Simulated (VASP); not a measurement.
# BeAu3 (P1) in VASP: a series of runs, part 2 of 2

VASP 6.6.1. Earlier steps stand in the parts before.

## 3. Single point, r2SCAN

This run uses another cell than the first one, of 16.14 Å³/atom.

POSCAR reads:

```
BeAu3
1.0
    4.0117100000      0.0000000000      0.0000000000
    0.0000000000      4.0117100000      0.0000000000
    0.0000000000      0.0000000000      4.0117100000
Be Au
1 3
Direct
    0.0082800000      0.0082200000      0.0159900000
    0.0107900000      0.4922200000      0.4986800000
    0.4864400000      0.0000200000      0.4732900000
    0.4817100000      0.4784800000      0.0190700000
```

INCAR.step1 reads:

```
PREC = Accurate
ENCUT = 520
ISMEAR = 1
SIGMA = 0.1
LREAL = F
LASPH = T
NELM = 100
NBANDS = 26
GGA = PE
ALGO = Normal
EDIFF = 1E-4
LWAVE = T
LCHARG = F
```

INCAR.step2 reads:

```
PREC = Accurate
ENCUT = 520
EDIFF = 1E-7
ISMEAR = 1
SIGMA = 0.1
LREAL = F
LASPH = T
NELM = 100
ALGO = Normal
ISIF = 2
LWAVE = F
LCHARG = T
METAGGA = R2SCAN
LMIXTAU = T
LELF = T
LVHAR = T
NBANDS = 26
ISTART = 1
```

KPOINTS reads:

```
regular mesh
0
Gamma
  4 4 4
```

Potentials or basis: VASP PAW PBE potentials, release 64 (Be, Au).

On the command line:

```bash
$ cat potpaw_PBE.64/Be/POTCAR potpaw_PBE.64/Au/POTCAR > POTCAR
$ cp INCAR.step1 INCAR
$ mpirun -np 1 vasp_std > vasp.out
$ cp INCAR.step2 INCAR
$ mpirun -np 1 vasp_std > vasp.out
```

Wall time 85 s (1 thread of Intel Xeon 6975P-C (Granite Rapids), shared host); peak memory 0.2 GiB.

It converged, with:

```yaml
Free_energy: -155.5834 eV
Pressure: -1.3 GPa
Largest_force: 1.844 eV/Å
Band_gap_on_the_k_mesh: zero (an odd number of electrons rules out a gap without spin polarisation)
```

Forces on the atoms (eV/Å):
```
Be  -0.006  0.016  0.010
Au  -1.264  0.317  0.746
Au   0.612 -0.820  0.896
Au   0.659  0.487 -1.652
```

Stress tensor (GPa, compression positive):
```
-2.35 -0.34 -0.97
-0.34 -0.41 -1.42
-0.97 -1.42 -1.13
```

Levels at points of the mesh, in eV from the Fermi level:
```csv
k point,band 15,band 16,band 17,band 18,band 19,band 20
"(0.00, 0.00, 0.00)",-1.96,-1.91,-0.02,0.01,0.06,5.19
"(0.50, 0.00, 0.00)",-3.67,-3.02,-1.94,3.68,3.99,4.33
"(0.00, 0.50, 0.00)",-3.57,-3.02,-1.92,3.86,4.10,4.17
"(0.00, 0.00, 0.50)",-3.55,-3.03,-1.94,3.84,3.99,4.13
"(0.50, 0.50, 0.00)",-3.48,-3.25,-1.67,-0.59,-0.56,5.75
"(0.00, 0.50, 0.50)",-3.47,-3.38,-1.67,-0.58,-0.53,5.81
"(0.50, 0.00, 0.50)",-3.45,-3.28,-1.71,-0.55,-0.52,5.87
"(0.50, 0.50, 0.50)",-2.24,-2.03,-1.95,-1.83,-0.99,2.31
```

Caveat: the k points lie up to 0.39 Å⁻¹ apart, too coarse for converged energies and pressures of a metal; the PAW data sets were made with another functional, which shifts forces and pressure a little; spin-orbit coupling is left out, which moves the levels of the heavy elements.

## 4. Single point, r2SCAN

This run uses another cell than the first one, of 16.14 Å³/atom.

POSCAR: that of step 3 with these lines changed.

```diff
@@ -9,3 +9,3 @@
     0.0082800000      0.0082200000      0.0159900000
-    0.0107900000      0.4922200000      0.4986800000
+    0.0120363513      0.4922200000      0.4986800000
     0.4864400000      0.0000200000      0.4732900000
```

INCAR.step1 reads:

```
SYSTEM = BeAu3
PREC = Accurate
ENCUT = 520
ISMEAR = 1
SIGMA = 0.1
LREAL = .False.
LASPH = .True.
NELM = 80
NBANDS = 26
GGA = PE
ALGO = Normal
EDIFF = 1E-4
LWAVE = .True.
LCHARG = .False.
```

INCAR.step2 reads:

```
SYSTEM = BeAu3
PREC = Accurate
ENCUT = 520
EDIFF = 1E-7
ISMEAR = 1
SIGMA = 0.1
LREAL = .False.
LASPH = .True.
NELM = 80
ALGO = Normal
ISIF = 2
LWAVE = .False.
LCHARG = .False.
METAGGA = R2SCAN
LMIXTAU = .True.
NBANDS = 26
ISTART = 1
```

KPOINTS reads:

```
regular mesh
0
Gamma
  4 4 4
  0 0 0
```

On the command line:

```bash
$ cat potpaw_PBE.64/Be/POTCAR potpaw_PBE.64/Au/POTCAR > POTCAR
$ cp INCAR.step1 INCAR
$ mpirun -np 1 vasp_std > vasp.out
$ cp INCAR.step2 INCAR
$ mpirun -np 1 vasp_std > vasp.out
```

Wall time 97 s (1 thread of Intel Xeon 6975P-C (Granite Rapids), shared host); peak memory 0.2 GiB.

It converged, with:

```
Free energy            : -155.5770 eV
Pressure               : -1.2 GPa
Largest force          : 1.858 eV/Å
Band gap on the k mesh : zero (an odd number of electrons rules out a gap without spin polarisation)
```

Forces on the atoms (eV/Å):
```
Be  -0.008  0.016  0.010
Au  -1.322  0.319  0.751
Au   0.641 -0.822  0.895
Au   0.689  0.487 -1.656
```

Stress tensor (GPa, compression positive):
```
-2.29 -0.36 -1.02
-0.36 -0.33 -1.42
-1.02 -1.42 -1.04
```

Levels at points of the mesh, in eV from the Fermi level:
```
           k point  band 13  band 14  band 15  band 16  band 17  band 18  band 19  band 20  band 21  band 22
(0.00, 0.00, 0.00)    -2.38    -2.00    -1.96    -1.91    -0.02     0.02     0.06     5.19     5.34     5.38
(0.50, 0.00, 0.00)    -3.87    -3.80    -3.67    -3.02    -1.94     3.68     3.99     4.33     5.45     5.54
(0.00, 0.50, 0.00)    -3.84    -3.62    -3.57    -3.02    -1.92     3.86     4.09     4.16     5.23     5.44
(0.00, 0.00, 0.50)    -3.90    -3.72    -3.55    -3.03    -1.94     3.85     3.99     4.13     5.37     5.51
(0.50, 0.50, 0.00)    -4.16    -3.55    -3.48    -3.25    -1.68    -0.59    -0.56     5.75     7.11     7.25
(0.00, 0.50, 0.50)    -4.17    -3.50    -3.47    -3.38    -1.67    -0.58    -0.53     5.81     7.23     7.25
(0.50, 0.00, 0.50)    -4.21    -3.53    -3.45    -3.28    -1.71    -0.55    -0.53     5.87     7.24     7.29
(0.50, 0.50, 0.50)    -2.47    -2.45    -2.24    -2.03    -1.95    -1.83    -1.00     2.31     2.37     2.41
```

Caveat: the k points lie up to 0.39 Å⁻¹ apart, too coarse for converged energies and pressures of a metal; the PAW data sets were made with another functional, which shifts forces and pressure a little; spin-orbit coupling is left out, which moves the levels of the heavy elements.

## 5. Single point, r2SCAN

This run uses another cell than the first one, of 16.14 Å³/atom.

POSCAR: that of step 4 with these lines changed.

```diff
@@ -9,3 +9,3 @@
     0.0082800000      0.0082200000      0.0159900000
-    0.0120363513      0.4922200000      0.4986800000
+    0.0095436487      0.4922200000      0.4986800000
     0.4864400000      0.0000200000      0.4732900000
```

INCAR.step1 reads:

```
PREC = Accurate
ENCUT = 520
ISMEAR = 1
SIGMA = 0.1
LREAL = F
LASPH = T
NELM = 60
NBANDS = 26
GGA = PE
ALGO = Normal
EDIFF = 1E-4
LWAVE = T
LCHARG = F
```

INCAR.step2 reads:

```
PREC = Accurate
ENCUT = 520
EDIFF = 1E-6
ISMEAR = 1
SIGMA = 0.1
LREAL = F
LASPH = T
NELM = 60
ALGO = Normal
ISIF = 2
LWAVE = F
LCHARG = T
METAGGA = R2SCAN
LMIXTAU = T
LELF = T
LVHAR = T
NBANDS = 26
ISTART = 1
```

KPOINTS reads:

```
regular mesh
0
Gamma
  4 4 4
```

Potentials or basis: VASP PAW PBE potentials, release 64 (Be, Au).

On the command line:

```bash
$ cat potpaw_PBE.64/Be/POTCAR potpaw_PBE.64/Au/POTCAR > POTCAR
$ cp INCAR.step1 INCAR
$ mpirun -np 1 vasp_std > vasp.out
$ cp INCAR.step2 INCAR
$ mpirun -np 1 vasp_std > vasp.out
```

OUTCAR:

```text
PREC = Accurate
   ENCUT = 520
   EDIFF = 1E-6
   ISMEAR = 1
   LREAL = F
   LASPH = T
   NELM = 60
   ISIF = 2
   METAGGA = R2SCAN
   ISTART = 1

 ion  position               nearest neighbor table
   1  0.008  0.008  0.016-   3 2.65   4 2.68   2 2.74   3 2.78   4 2.83   2 2.83   2 2.84   4 2.85
                             3 2.90   2 2.93   4 3.00
   2  0.010  0.492  0.499-   4 2.70   1 2.74   3 2.75   3 2.80   4 2.82   1 2.83   1 2.84   4 2.86
                             3 2.88   3 2.93   1 2.93   4 2.97
   3  0.486  0.000  0.473-   4 2.65   1 2.65   2 2.75   4 2.77   1 2.78   2 2.80   2 2.88   1 2.90
[... 901 lines left out ...]
  --------------------------------------------------------------------------------------
  -------------------------------------------------------------------------------------
  Total       -0.9663921     -0.1919373     -0.4859462     -0.1279019     -0.5746229     -0.3722362
  in kB      -23.9814459     -4.7630097    -12.0589694     -3.1739416    -14.2595205     -9.2372056
  external PRESSURE =     -13.6011417 kB  Pullay stress =       0.0000000 kB

 VOLUME and BASIS-vectors are now :
 -----------------------------------------------------------------------------
  energy-cutoff  :      520.00
  volume of cell :       64.56
      direct lattice vectors                 reciprocal lattice vectors
     4.011710000  0.000000000  0.000000000     0.249270261  0.000000000  0.000000000
     0.000000000  4.011710000  0.000000000     0.000000000  0.249270261  0.000000000
     0.000000000  0.000000000  4.011710000     0.000000000  0.000000000  0.249270261

 POSITION                                       TOTAL-FORCE (eV/Angst)
 -----------------------------------------------------------------------------------
      0.03322      0.03298      0.06415        -0.004776      0.016427      0.009828
      0.03829      1.97464      2.00056        -1.205824      0.315326      0.741784
      1.95146      0.00008      1.89870         0.582679     -0.819410      0.896468
      1.93248      1.91952      0.07650         0.627921      0.487658     -1.648080
 -----------------------------------------------------------------------------------
    total drift:                                0.000077      0.000042      0.000098

  FREE ENERGIE OF THE ION-ELECTRON SYSTEM (eV)
  ---------------------------------------------------
  free  energy   TOTEN  =      -155.5896129993 eV

  energy  without entropy=     -155.5898823283  energy(sigma->0) =     -155.58970278
```

OSZICAR.step1:

```text
N       E                     dE             d eps       ncg     rms          rms(c)
DAV:   1     0.202226994043E+03    0.20223E+03   -0.17175E+04  1872   0.126E+03
DAV:   2    -0.916145026222E+01   -0.21139E+03   -0.19933E+03  2076   0.282E+02
DAV:   3    -0.143114036731E+02   -0.51500E+01   -0.50739E+01  2200   0.448E+01
DAV:   4    -0.143478734260E+02   -0.36470E-01   -0.36444E-01  2046   0.411E+00
DAV:   5    -0.143483162449E+02   -0.44282E-03   -0.44281E-03  2090   0.493E-01    0.159E+01
DAV:   6    -0.130481242773E+02    0.13002E+01   -0.32287E+00  1940   0.143E+01    0.104E+01
DAV:   7    -0.130032027582E+02    0.44922E-01   -0.91369E-02  1976   0.185E+00    0.550E+00
DAV:   8    -0.129880792967E+02    0.15123E-01   -0.13834E-02  2130   0.772E-01    0.161E-01
DAV:   9    -0.129878328286E+02    0.24647E-03   -0.10348E-03  1952   0.235E-01    0.683E-02
DAV:  10    -0.129878156833E+02    0.17145E-04   -0.12747E-04  1462   0.923E-02
   1 F= -.12987816E+02 E0= -.12987889E+02  d E =0.220874E-03
```

It took 88 s on 1 thread of Intel Xeon 6975P-C (Granite Rapids), shared host; peak memory 0.2 GiB.

Results:

```
Free energy            : -155.5896 eV
Pressure               : -1.4 GPa
Largest force          : 1.830 eV/Å
Band gap on the k mesh : zero (an odd number of electrons rules out a gap without spin polarisation)
```

Forces on the atoms (eV/Å):
```
Be  -0.005  0.016  0.010
Au  -1.206  0.315  0.742
Au   0.583 -0.819  0.896
Au   0.628  0.488 -1.648
```

Stress tensor (GPa, compression positive):
```
-2.40 -0.32 -0.92
-0.32 -0.48 -1.43
-0.92 -1.43 -1.21
```

Caveat: the k points lie up to 0.39 Å⁻¹ apart, too coarse for converged energies and pressures of a metal; the PAW data sets were made with another functional, which shifts forces and pressure a little; spin-orbit coupling is left out, which moves the levels of the heavy elements.

## 6. Overview

| cell | gap on the mesh (eV) | pressure (GPa) | largest force (eV/Å) |
| --- | --- | --- | --- |
| a = 4.005 Å, 4 atoms, atomic positions A | none | -0.5 | 1.89 |
| a = 4.012 Å, 4 atoms, atomic positions A | none | -1.3 | 1.84 |
| a = 4.012 Å, 4 atoms, atomic positions B | none | -1.2 | 1.86 |
| a = 4.012 Å, 4 atoms, atomic positions C | none | -1.4 | 1.83 |

Alike in all rows: task single point; level r2SCAN; potentials or basis VASP PAW PBE potentials, release 64 (Be, Au); no spin polarisation; k mesh 4 × 4 × 4; cutoff (eV) 520; smearing methfessel-paxton 0.1 eV.

Caveats: all runs use coarse meshes; the PAW data sets were made with another functional, which shifts forces and pressure a little; spin-orbit coupling is left out, which moves the levels of the heavy elements.

Absolute energies hang on the potentials; compare differences alone.
